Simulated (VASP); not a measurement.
# HfS2 in VASP: single point with PBE

Aim: the single point of HfS2 with PBE.

All numbers are computed with VASP 6.6.1; they aren't measurements. Logs are shortened: lines on timing, memory, paths and dates and some standing lists are left out, and cuts for length are marked.

## 1. The cell of the first run

The cell holds a slab with vacuum, 3 atoms: a = 3.641 Å, b = 3.641 Å, c = 23.980 Å, α = 90.00°, β = 90.00°, γ = 120.00°.

## 2. Single point, PBE

The input, INCAR:

```
ALGO = Normal ; DIPOL = 0.5 0.5 0.375
EDIFF = 1E-6 ; ENCUT = 400
GGA = PE ; GGA_COMPAT = F
IDIPOL = 3 ; ISIF = 2
ISMEAR = 0 ; LASPH = T
LCHARG = T ; LDIPOL = T
LELF = T ; LREAL = F
LVACPOTAV = T ; LVHAR = T
LWAVE = F ; NBANDS = 18
NELM = 120 ; NELMDL = -8
PREC = Accurate ; SIGMA = 0.04
```

The input, KPOINTS:

```
k-points
0
Gamma
  12 12 1
```

The input, POSCAR:

```
HfS2
1.0
    3.6412540020      0.0000000000      0.0000000000
   -1.8206270010      3.1534184674      0.0000000000
    0.0000000000      0.0000000000     23.9800000000
S Hf
2 1
Direct
    0.3333333333      0.6666666667      0.3145598124
    0.6666666667      0.3333333333      0.4349246051
    0.0000000000      0.0000000000      0.3747604277
```

Potentials or basis: VASP PAW PBE potentials, release 64 (S, Hf_pv).

On the command line:

```sh
cat potpaw_PBE.64/S/POTCAR potpaw_PBE.64/Hf_pv/POTCAR > POTCAR
mpirun -np 1 vasp_std > vasp.out
```

OUTCAR:

```text
EDIFF = 1E-6
   ENCUT = 400
   GGA = PE
   ISIF = 2
   ISMEAR = 0
   LASPH = T
   LREAL = F
   NELM = 120
   NELMDL = -8
   PREC = Accurate

 ion  position               nearest neighbor table
   1  0.333  0.667  0.315-   3 2.55   3 2.55   3 2.55
   2  0.667  0.333  0.435-   3 2.55   3 2.55   3 2.55
   3  0.000  0.000  0.375-   2 2.55   2 2.55   2 2.55   1 2.55   1 2.55   1 2.55

  LATTYP: Found a hexagonal cell.
 ALAT       =     3.6412540020
 C/A-ratio  =     6.5856432940

  Lattice vectors:

 A1 = (   3.6412540020,   0.0000000000,   0.0000000000)
 A2 = (  -1.8206270010,   3.1534184674,   0.0000000000)
 A3 = (   0.0000000000,   0.0000000000,  23.9800000000)

Analysis of symmetry for initial positions (statically):
=====================================================================
 Subroutine PRICEL returns:
 Original cell was already a primitive cell.

 Routine SETGRP: Setting up the symmetry group for a
 hexagonal supercell.

 Subroutine GETGRP returns: Found  6 space group operations
 (whereof  6 operations were pure point group operations)
 out of a pool of 24 trial point group operations.

The static configuration has the point symmetry C_3v.

Analysis of symmetry for dynamics (positions and initial velocities):
=====================================================================
 Subroutine PRICEL returns:
 Original cell was already a primitive cell.

 Routine SETGRP: Setting up the symmetry group for a
 hexagonal supercell.

 Subroutine GETGRP returns: Found  6 space group operations
 (whereof  6 operations were pure point group operations)
 out of a pool of 24 trial point group operations.

The dynamic configuration has the point symmetry C_3v.

 Subroutine INISYM returns: Found  6 space group operations
 (whereof  6 operations are pure point group operations),
 and found     1 'primitive' translations

----------------------------------------------------------------------------------------

                                     Primitive cell

  volume of cell :     275.3479

  direct lattice vectors                    reciprocal lattice vectors
     3.641254002  0.000000000  0.000000000     0.274630663  0.158558087  0.000000000
    -1.820627001  3.153418467  0.000000000     0.000000000  0.317116174  0.000000000
     0.000000000  0.000000000 23.980000000     0.000000000  0.000000000  0.041701418

  length of vectors
[... 83 lines left out ...]
   NFREE  =      0    steps in history (QN), initial steepest desc. (CG)
   ISIF   =      2    stress and relaxation
   ISYM   =      2    0-nonsym 1-usesym 2-fastsym
   POTIM  = 0.5000    time-step for ionic-motion
   TEBEG  =    0.0;   TEEND  =   0.0 temperature during run
   PSTRESS=    0.0 pullay stress
   NELECT =      22.0000    total number of electrons
   NUPDOWN=      -1.0000    fix difference up-down
   EMIN   =  10.00;   EMAX   =-10.00  energy-range for DOS
   EFERMI =   0.00;   METHOD = LEGACY
   ISMEAR =     0;   SIGMA  =   0.04  broadening in eV -4-tet -1-fermi 0-gaus
   EFERMI_NEDOS =   21; number of points for ismear=-14 and -15
   IALGO  =     38    algorithm
   IMIX   =      4    mixing-type and parameters
     AMIX     =   0.40;   BMIX     =  1.00
     AMIX_MAG =   1.60;   BMIX_MAG =  1.00
  volume/ion in A,a.u.               =      91.78       619.38
  Fermi-wavevector in a.u.,A,eV,Ry     =   0.705107  1.332459  6.764492  0.497176
  Thomas-Fermi vector in A             =   1.790529
   LORBIT       =      0    0 simple, 1 ext, 2 COOP (PROOUT), +10 PAW based schemes
   GGA     = PE    functional components
   LHFCALC =     F    Hartree Fock is set to
   AEXX    =    0.0000 exact exchange contribution
   IVDW    =     0    specifies the selected vdW correction
   LEPSILON=     F    determine dielectric tensor
   LRPA    =     F    only Hartree local field effects (RPA)
 non-spin polarized calculation
 Gauss-broadening in eV      SIGMA  =   0.04
  energy-cutoff  :      400.00
  volume of cell :      275.35
 maximum number of plane-waves:      5052
 NGX is ok and might be reduce to    24
   NGX = 11   NGY = 11   NGZ = 79

 dipolmoment           0.000000      0.000000      0.000000 electrons x Angstroem

 number of electron      21.9999999 magnetization

 dipolmoment           0.000000      0.000000     -0.000183 electrons x Angstroem

 Free energy of the ion-electron system (eV)
  ---------------------------------------------------
  ext. energy  EPLUGINS =         0.00000000
  ---------------------------------------------------
  free energy    TOTEN  =       -22.92261405 eV

  energy without entropy =      -22.92261405  energy(sigma->0) =      -22.92261405

 E-fermi :  -3.8771     XC(G=0):  -2.7623

 val. band max:       -4.0724572934   @ k =   0.0000   0.0000   0.0000
 cond. band min:      -2.7632139117   @ k =   0.5000   0.0000   0.0000
 fundamental gap:      1.3092433817
 Fermi energy:        -3.8771085934

 k-point     1 :       0.0000    0.0000    0.0000
  band No.  band energies     occupation
      1     -34.7271      2.00000
      2     -34.6162      2.00000
      3     -34.6162      2.00000
      4     -16.8549      2.00000
      5     -15.4619      2.00000
      6      -8.0899      2.00000
[... 376 lines left out ...]
      5     -15.4117      2.00000
      6      -7.7689      2.00000
[... 10 lines left out ...]
     17       3.9127      0.00000
     18       5.0772      0.00000

------------------------ aborting loop because EDIFF is reached ----------------------------------------

 vacuum level on the upper side and lower side of the slab       (xc-potential included)        -0.106        -0.105

  FORCE on cell =-STRESS in cart. coord.  units (eV):
  Direction    XX          YY          ZZ          XY          YZ          ZX
  --------------------------------------------------------------------------------------
  -------------------------------------------------------------------------------------
  Total        0.0878355      0.0878355      0.0643214     -0.0000000      0.0000000     -0.0000000
  in kB        0.5110919      0.5110919      0.3742691     -0.0000000      0.0000000     -0.0000000
  external PRESSURE =       0.4654843 kB  Pullay stress =       0.0000000 kB

 VOLUME and BASIS-vectors are now :
 -----------------------------------------------------------------------------
  energy-cutoff  :      400.00
  volume of cell :      275.35
      direct lattice vectors                 reciprocal lattice vectors
     3.641254002  0.000000000  0.000000000     0.274630663  0.158558087  0.000000000
    -1.820627001  3.153418467  0.000000000     0.000000000  0.317116174  0.000000000
     0.000000000  0.000000000 23.980000000     0.000000000  0.000000000  0.041701418

 POSITION                                       TOTAL-FORCE (eV/Angst)
 -----------------------------------------------------------------------------------
     -0.00000      2.10228      7.54314        -0.000000     -0.000000     -0.026731
      1.82063      1.05114     10.42949         0.000000     -0.000000      0.034454
      0.00000      0.00000      8.98676         0.000000      0.000000     -0.007724
 -----------------------------------------------------------------------------------
    total drift:                                0.000000     -0.000000     -0.000327

  FREE ENERGIE OF THE ION-ELECTRON SYSTEM (eV)
  ---------------------------------------------------
  free  energy   TOTEN  =       -22.9226140529 eV

  energy  without entropy=      -22.9226140529  energy(sigma->0) =      -22.92261405

 vacuum level on the upper side and lower side of the slab         2.322         2.325
```

OSZICAR:

```text
N       E                     dE             d eps       ncg     rms          rms(c)
DAV:   1     0.987606537719E+02    0.98761E+02   -0.84515E+03   844   0.724E+02
DAV:   2    -0.130331113611E+02   -0.11179E+03   -0.10921E+03   926   0.162E+02
DAV:   3    -0.246089306559E+02   -0.11576E+02   -0.11539E+02   918   0.512E+01
[... 17 lines left out ...]
DAV:  21    -0.229225962316E+02   -0.56451E-04   -0.25294E-06   816   0.533E-03    0.109E-02
DAV:  22    -0.229226046072E+02   -0.83757E-05   -0.15839E-07   774   0.170E-03    0.323E-03
DAV:  23    -0.229226112769E+02   -0.66696E-05   -0.16183E-07   734   0.136E-03    0.693E-04
DAV:  24    -0.229226131545E+02   -0.18776E-05   -0.39814E-08   744   0.625E-04    0.290E-04
DAV:  25    -0.229226140529E+02   -0.89841E-06   -0.20830E-08   692   0.390E-04
   1 F= -.22922614E+02 E0= -.22922614E+02  d E =-.137377E-13
```

stdout:

```text
POSCAR found type information on POSCAR S Hf
 POSCAR found :  2 types and       3 ions
 scaLAPACK will be used
 LDA part: xc-table for (Slater+PW92), standard interpolation
 POSCAR, INCAR and KPOINTS ok, starting setup
 FFT: planning ... GRIDC
 FFT: planning ... GRID_SOFT
 FFT: planning ... GRID
 WAVECAR not read
 entering main loop
```

It took 2.7 min on 1 thread of AMD EPYC 7R13, shared host; peak memory 0.29 GiB.

What came out:

| Property | Result |
| --- | --- |
| Free energy | -22.9226 eV |
| Largest force | 0.034 eV/Å |
| Band gap on the k mesh | 1.31 eV (least direct gap 2.09 eV) |
| Ionisation potential of the upper face | 6.39 eV |

Forces in eV/Å, atoms in the order of the input:
```
S    0.000  0.000 -0.027
S    0.000  0.000  0.034
Hf   0.000  0.000 -0.008
```

Caveat: spin-orbit coupling is left out, which moves the levels of the heavy elements.
